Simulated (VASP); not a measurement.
# SiC in VASP: further runs

The runs below take SiC through single point, with r2SCAN.

Program: VASP 6.6.1. These are calculated values, not measurements. Logs are shortened: lines on timing, memory, paths and dates and some standing lists are left out, and cuts for length are marked.

### 1 The cell of the first run

The cell holds a slab with vacuum, 2 atoms: a = 3.123 Å, b = 3.123 Å, c = 28.000 Å, α = 90.00°, β = 90.00°, γ = 120.00°.

### 2 Single point, r2SCAN

Input file POSCAR:

```
SiC
1.0
    3.1230000000      0.0000000000      0.0000000000
   -1.5615000000      2.7045973360      0.0000000000
    0.0000000000      0.0000000000     28.0000000000
C Si
1 1
Direct
    0.3333333333      0.6666666667      0.5051071429
    0.6666666667      0.3333333333      0.4948928571
```

Input file INCAR.step1:

```
SYSTEM = SiC
PREC     = Accurate       ! precision mode
ENCUT    = 580            ! plane-wave cutoff, eV
ISMEAR   = 0              ! smearing method
SIGMA    = 0.02           ! smearing width, eV
LREAL    = .FALSE.        ! projectors in reciprocal space
LASPH    = .TRUE.         ! aspherical terms in the spheres
NELM     = 120            ! most SCF steps
LDIPOL   = .TRUE.       
IDIPOL   = 3            
DIPOL    = 0.5 0.5 0.500
NBANDS   = 11             ! bands
GGA      = PE             ! functional
ALGO     = Normal         ! electronic algorithm
EDIFF    = 1E-5           ! SCF threshold, eV
LWAVE    = .TRUE.         ! write WAVECAR
LCHARG   = .FALSE.        ! write CHGCAR
GGA_COMPAT= .FALSE.      
NELMDL   = -8
```

Input file INCAR.step2:

```
SYSTEM = SiC
PREC     = Accurate       ! precision mode
ENCUT    = 580            ! plane-wave cutoff, eV
EDIFF    = 1E-6           ! SCF threshold, eV
ISMEAR   = 0              ! smearing method
SIGMA    = 0.02           ! smearing width, eV
LREAL    = .FALSE.        ! projectors in reciprocal space
LASPH    = .TRUE.         ! aspherical terms in the spheres
NELM     = 120            ! most SCF steps
ALGO     = Normal         ! electronic algorithm
ISIF     = 2              ! what is computed and relaxed
LWAVE    = .FALSE.        ! write WAVECAR
LCHARG   = .FALSE.        ! write CHGCAR
LDIPOL   = .TRUE.       
IDIPOL   = 3            
DIPOL    = 0.5 0.5 0.500
METAGGA  = R2SCAN         ! meta-GGA
LMIXTAU  = .TRUE.       
NBANDS   = 11             ! bands
ISTART   = 1            
GGA_COMPAT= .FALSE.
```

Input file KPOINTS:

```
Automatic mesh
0
G
  9 9 1
  0 0 0
```

Potentials or basis: VASP PAW PBE potentials, release 64 (C, Si).

On the command line:

```bash
$ cat potpaw_PBE.64/C/POTCAR potpaw_PBE.64/Si/POTCAR > POTCAR
$ cp INCAR.step1 INCAR
$ mpirun -np 1 vasp_std > vasp.out
$ cp INCAR.step2 INCAR
$ mpirun -np 1 vasp_std > vasp.out
```

OUTCAR:

```text
SYSTEM = SiC
   PREC = Accurate
   ENCUT = 580
   EDIFF = 1E-6
   ISMEAR = 0
   LREAL = .FALSE.
   LASPH = .TRUE.
   NELM = 120
   ISIF = 2
   METAGGA = R2SCAN
   ISTART = 1

 ion  position               nearest neighbor table
   1  0.333  0.667  0.505-   2 1.83   2 1.83   2 1.83
   2  0.667  0.333  0.495-   1 1.83   1 1.83   1 1.83

  LATTYP: Found a hexagonal cell.
 ALAT       =     3.1230000000
 C/A-ratio  =     8.9657380724

  Lattice vectors:

 A1 = (   3.1230000000,   0.0000000000,   0.0000000000)
 A2 = (  -1.5615000000,   2.7045973360,   0.0000000000)
 A3 = (   0.0000000000,   0.0000000000,  28.0000000000)

Analysis of symmetry for initial positions (statically):
=====================================================================
 Subroutine PRICEL returns:
 Original cell was already a primitive cell.

 Routine SETGRP: Setting up the symmetry group for a
 hexagonal supercell.

 Subroutine GETGRP returns: Found  6 space group operations
 (whereof  6 operations were pure point group operations)
 out of a pool of 24 trial point group operations.

The static configuration has the point symmetry C_3v.

Analysis of symmetry for dynamics (positions and initial velocities):
=====================================================================
 Subroutine PRICEL returns:
 Original cell was already a primitive cell.

 Routine SETGRP: Setting up the symmetry group for a
 hexagonal supercell.

 Subroutine GETGRP returns: Found  6 space group operations
 (whereof  6 operations were pure point group operations)
 out of a pool of 24 trial point group operations.

The dynamic configuration has the point symmetry C_3v.

 Subroutine INISYM returns: Found  6 space group operations
 (whereof  6 operations are pure point group operations),
 and found     1 'primitive' translations

----------------------------------------------------------------------------------------

                                     Primitive cell

  volume of cell :     236.5008

  direct lattice vectors                    reciprocal lattice vectors
     3.123000000  0.000000000  0.000000000     0.320204931  0.184870403  0.000000000
    -1.561500000  2.704597336  0.000000000     0.000000000  0.369740806  0.000000000
     0.000000000  0.000000000 28.000000000     0.000000000  0.000000000  0.035714286

  length of vectors
     3.123000000  3.123000000 28.000000000     0.369740806  0.369740806  0.035714286

[... 80 lines left out ...]
   EMIN   =  10.00;   EMAX   =-10.00  energy-range for DOS
   EFERMI =   0.00;   METHOD = LEGACY
   ISMEAR =     0;   SIGMA  =   0.02  broadening in eV -4-tet -1-fermi 0-gaus
   EFERMI_NEDOS =   21; number of points for ismear=-14 and -15
   IALGO  =     38    algorithm
   IMIX   =      4    mixing-type and parameters
     AMIX     =   0.40;   BMIX     =  1.00
     AMIX_MAG =   1.60;   BMIX_MAG =  1.00
  volume/ion in A,a.u.               =     118.25       797.99
  Fermi-wavevector in a.u.,A,eV,Ry     =   0.529453  1.000521  3.813989  0.280320
  Thomas-Fermi vector in A             =   1.551556
   LORBIT       =      0    0 simple, 1 ext, 2 COOP (PROOUT), +10 PAW based schemes
   METAGGA = R2SCAN    functional components
   LHFCALC =     F    Hartree Fock is set to
   AEXX    =    0.0000 exact exchange contribution
   IVDW    =     0    specifies the selected vdW correction
   LEPSILON=     F    determine dielectric tensor
   LRPA    =     F    only Hartree local field effects (RPA)
 non-spin polarized calculation
 Gauss-broadening in eV      SIGMA  =   0.02
  energy-cutoff  :      580.00
  volume of cell :      236.50
 maximum number of plane-waves:      7566
 NGX is ok and might be reduce to    28
   NGX = 13   NGY = 13   NGZ =109

 number of electron       8.0000000 magnetization

 dipolmoment           0.000000      0.000000      0.060022 electrons x Angstroem

 Free energy of the ion-electron system (eV)
  ---------------------------------------------------
  ext. energy  EPLUGINS =         0.00000000
  ---------------------------------------------------
  free energy    TOTEN  =       -17.91912492 eV

  energy without entropy =      -17.91912492  energy(sigma->0) =      -17.91912492

 E-fermi :  -3.9645     XC(G=0):  -1.5428

 val. band max:       -4.0922791514   @ k =   0.3333   0.3333   0.0000
 cond. band min:      -1.8400046571   @ k =   0.3333   0.3333   0.0000
 fundamental gap:      2.2522744943
 Fermi energy:        -3.9644851127

 k-point     1 :       0.0000    0.0000    0.0000
  band No.  band energies     occupation
      1     -18.3430      2.00000
      2      -8.0552      2.00000
      3      -5.2738      2.00000
      4      -5.2738      2.00000
      5      -1.2790      0.00000
      6       0.6715      0.00000
      7       1.1031      0.00000
      8       1.7776      0.00000
      9       1.8864      0.00000
     10       2.4854      0.00000
     11       2.8274      0.00000
[... 141 lines left out ...]
 k-point    12 :       0.3333    0.3333    0.0000
  band No.  band energies     occupation
      1     -14.8554      2.00000
      2     -11.4493      2.00000
      3      -9.7034      2.00000
      4      -4.0923      2.00000
      5      -1.8400      0.00000
      6       2.4683      0.00000
      7       4.3022      0.00000
      8       6.0499      0.00000
      9       6.0612      0.00000
     10       7.3352      0.00000
     11       7.3521      0.00000

------------------------ aborting loop because EDIFF is reached ----------------------------------------

 vacuum level on the upper side and lower side of the slab       (xc-potential included)         0.626        -0.635

  FORCE on cell =-STRESS in cart. coord.  units (eV):
  Direction    XX          YY          ZZ          XY          YZ          ZX
  --------------------------------------------------------------------------------------
  -------------------------------------------------------------------------------------
  Total       -1.9664147     -1.9664147     -0.5353111      0.0000000      0.0000000      0.0000000
  in kB      -13.3214977    -13.3214977     -3.6264712      0.0000000      0.0000000      0.0000000
  external PRESSURE =     -10.0898222 kB  Pullay stress =       0.0000000 kB

 VOLUME and BASIS-vectors are now :
 -----------------------------------------------------------------------------
  energy-cutoff  :      580.00
  volume of cell :      236.50
      direct lattice vectors                 reciprocal lattice vectors
     3.123000000  0.000000000  0.000000000     0.320204931  0.184870403  0.000000000
    -1.561500000  2.704597336  0.000000000     0.000000000  0.369740806  0.000000000
     0.000000000  0.000000000 28.000000000     0.000000000  0.000000000  0.035714286

 POSITION                                       TOTAL-FORCE (eV/Angst)
 -----------------------------------------------------------------------------------
     -0.00000      1.80306     14.14300         0.000000     -0.000000     -1.813615
      1.56150      0.90153     13.85700        -0.000000      0.000000      1.813615
 -----------------------------------------------------------------------------------
    total drift:                                0.000000     -0.000000      0.000001

  FREE ENERGIE OF THE ION-ELECTRON SYSTEM (eV)
  ---------------------------------------------------
  free  energy   TOTEN  =       -17.9191249154 eV

  energy  without entropy=      -17.9191249154  energy(sigma->0) =      -17.91912492

 vacuum level on the upper side and lower side of the slab         1.813         0.528
```

It took 2.5 min on 1 thread of Intel Xeon 6975P-C (Granite Rapids), shared host; peak memory 0.45 GiB.

What came out:

```yaml
Free_energy: -17.9191 eV
Largest_force: 1.814 eV/Å
Band_gap_on_the_k_mesh: 2.25 eV
```

Forces on the atoms (eV/Å):
```
C    0.000  0.000 -1.814
Si   0.000  0.000  1.814
```

Caveat: the PAW data sets were made with another functional, which shifts forces and pressure a little.

### 3 Single point, r2SCAN

Input file POSCAR:

```
SiC
1.0
    3.1230000000      0.0000000000      0.0000000000
   -1.5615000000      2.7045973360      0.0000000000
    0.0000000000      0.0000000000     28.0000000000
C Si
1 1
Direct
    0.3333333333      0.6666666667      0.5101964286
    0.6666666667      0.3333333333      0.4898035714
```

Input file INCAR.step1:

```
SYSTEM = SiC
PREC = Accurate
ENCUT = 580
ISMEAR = 0
SIGMA = 0.02
LREAL = .FALSE.
LASPH = .TRUE.
NELM = 120
LDIPOL = .TRUE.
IDIPOL = 3
DIPOL = 0.5 0.5 0.500
NBANDS = 11
GGA = PE
ALGO = Normal
EDIFF = 1E-5
LWAVE = .TRUE.
LCHARG = .FALSE.
GGA_COMPAT = .FALSE.
NELMDL = -8
```

Input file INCAR.step2:

```
SYSTEM = SiC
PREC = Accurate
ENCUT = 580
EDIFF = 1E-6
ISMEAR = 0
SIGMA = 0.02
LREAL = .FALSE.
LASPH = .TRUE.
NELM = 120
ALGO = Normal
ISIF = 2
LWAVE = .FALSE.
LCHARG = .FALSE.
LDIPOL = .TRUE.
IDIPOL = 3
DIPOL = 0.5 0.5 0.500
METAGGA = R2SCAN
LMIXTAU = .TRUE.
NBANDS = 11
ISTART = 1
GGA_COMPAT = .FALSE.
```

Input file KPOINTS:

```
regular mesh
0
G
  9 9 1
  0 0 0
```

Potentials or basis: VASP PAW PBE potentials, release 64 (C, Si).

On the command line:

```bash
$ cat potpaw_PBE.64/C/POTCAR potpaw_PBE.64/Si/POTCAR > POTCAR
$ cp INCAR.step1 INCAR
$ mpirun -np 1 vasp_std > vasp.out
$ cp INCAR.step2 INCAR
$ mpirun -np 1 vasp_std > vasp.out
```

It took 2.3 min on 1 thread of Intel Xeon 6975P-C (Granite Rapids), shared host; peak memory 0.45 GiB.

Results (log left out):

```
Free energy            : -17.1355 eV
Largest force          : 3.756 eV/Å
Band gap on the k mesh : 1.51 eV
```

Forces on the atoms (eV/Å):
```
C    0.000  0.000 -3.756
Si   0.000  0.000  3.756
```

Levels at points of the mesh, in eV from the valence-band top:
| k point | band 2 | band 3 | band 4 | band 5 | band 6 | band 7 |
| --- | --- | --- | --- | --- | --- | --- |
| (0.00, 0.00, 0.00) | -4.17 | -0.36 | -0.36 | 2.02 | 4.55 | 5.01 |

Caveat: the PAW data sets were made with another functional, which shifts forces and pressure a little.

### 4 Single point, r2SCAN

Input file POSCAR:

```
SiC
1.0
    3.1230000000      0.0000000000      0.0000000000
   -1.5615000000      2.7045973360      0.0000000000
    0.0000000000      0.0000000000     28.0000000000
C Si
1 1
Direct
    0.3333333333      0.6666666667      0.5153035714
    0.6666666667      0.3333333333      0.4846964286
```

INCAR.step1 is that of step 3.

Changes to INCAR.step2 since step 3:

```diff
@@ -12,3 +12,3 @@
 LWAVE = .FALSE.
-LCHARG = .FALSE.
+LCHARG = .TRUE.
 LDIPOL = .TRUE.
@@ -18,2 +18,5 @@
 LMIXTAU = .TRUE.
+LELF = .TRUE.
+LVHAR = .TRUE.
+LVACPOTAV = .TRUE.
 NBANDS = 11
```

KPOINTS is that of step 3.

Potentials or basis: VASP PAW PBE potentials, release 64 (C, Si).

On the command line:

```bash
$ cat potpaw_PBE.64/C/POTCAR potpaw_PBE.64/Si/POTCAR > POTCAR
$ cp INCAR.step1 INCAR
$ mpirun -np 1 vasp_std > vasp.out
$ cp INCAR.step2 INCAR
$ mpirun -np 1 vasp_std > vasp.out
```

OUTCAR:

```text
SYSTEM = SiC
   PREC = Accurate
   ENCUT = 580
   EDIFF = 1E-6
   ISMEAR = 0
   LREAL = .FALSE.
   LASPH = .TRUE.
   NELM = 120
   ISIF = 2
   METAGGA = R2SCAN
   ISTART = 1

 ion  position               nearest neighbor table
   1  0.333  0.667  0.515-   2 2.00   2 2.00   2 2.00
   2  0.667  0.333  0.485-   1 2.00   1 2.00   1 2.00

  LATTYP: Found a hexagonal cell.
 ALAT       =     3.1230000000
[... 348 lines left out ...]

  FORCE on cell =-STRESS in cart. coord.  units (eV):
  Direction    XX          YY          ZZ          XY          YZ          ZX
  --------------------------------------------------------------------------------------
  -------------------------------------------------------------------------------------
  Total       -2.0236001     -2.0236001     -5.2862810      0.0000000      0.0000000      0.0000000
  in kB      -13.7089014    -13.7089014    -35.8119687      0.0000000      0.0000000      0.0000000
  external PRESSURE =     -21.0765905 kB  Pullay stress =       0.0000000 kB

 VOLUME and BASIS-vectors are now :
 -----------------------------------------------------------------------------
  energy-cutoff  :      580.00
  volume of cell :      236.50
      direct lattice vectors                 reciprocal lattice vectors
     3.123000000  0.000000000  0.000000000     0.320204931  0.184870403  0.000000000
    -1.561500000  2.704597336  0.000000000     0.000000000  0.369740806  0.000000000
     0.000000000  0.000000000 28.000000000     0.000000000  0.000000000  0.035714286

 POSITION                                       TOTAL-FORCE (eV/Angst)
 -----------------------------------------------------------------------------------
     -0.00000      1.80306     14.42850         0.000000      0.000000     -6.157084
      1.56150      0.90153     13.57150        -0.000000      0.000000      6.157084
 -----------------------------------------------------------------------------------
    total drift:                               -0.000000      0.000000     -0.000082

  FREE ENERGIE OF THE ION-ELECTRON SYSTEM (eV)
  ---------------------------------------------------
  free  energy   TOTEN  =       -15.7229667356 eV

  energy  without entropy=      -15.7228303398  energy(sigma->0) =      -15.72289854

 vacuum level on the upper side and lower side of the slab         2.303         0.043
```

It took 2.7 min on 1 thread of Intel Xeon 6975P-C (Granite Rapids), shared host; peak memory 0.46 GiB.

Results:

- Free energy: -15.7230 eV
- Largest force: 6.157 eV/Å
- Band gap on the k mesh: 0.05 eV (least direct gap 0.46 eV)

Forces in eV/Å, atoms in the order of the input:
```
C    0.000  0.000 -6.157
Si   0.000  0.000  6.157
```

Caveat: semilocal functionals underestimate gaps, and a narrow one can read as zero; the PAW data sets were made with another functional, which shifts forces and pressure a little.

### 5 Summary

```csv
cell,gap on the mesh (eV),largest force (eV/Å)
"as given, atomic positions A",2.25,1.81
"as given, atomic positions B",1.51,3.76
"as given, atomic positions C",0.05,6.16
```

Alike in all rows: task single point; level r2SCAN; potentials or basis VASP PAW PBE potentials, release 64 (C, Si); no spin polarisation; k mesh 9 × 9 × 1; cutoff (eV) 580; smearing gaussian 0.02 eV.

Caveats: the PAW data sets were made with another functional, which shifts forces and pressure a little; semilocal functionals underestimate gaps, and a narrow one can read as zero (at least some runs).

Total energies depend on the potentials used, so only differences within one code and one set of settings carry meaning.
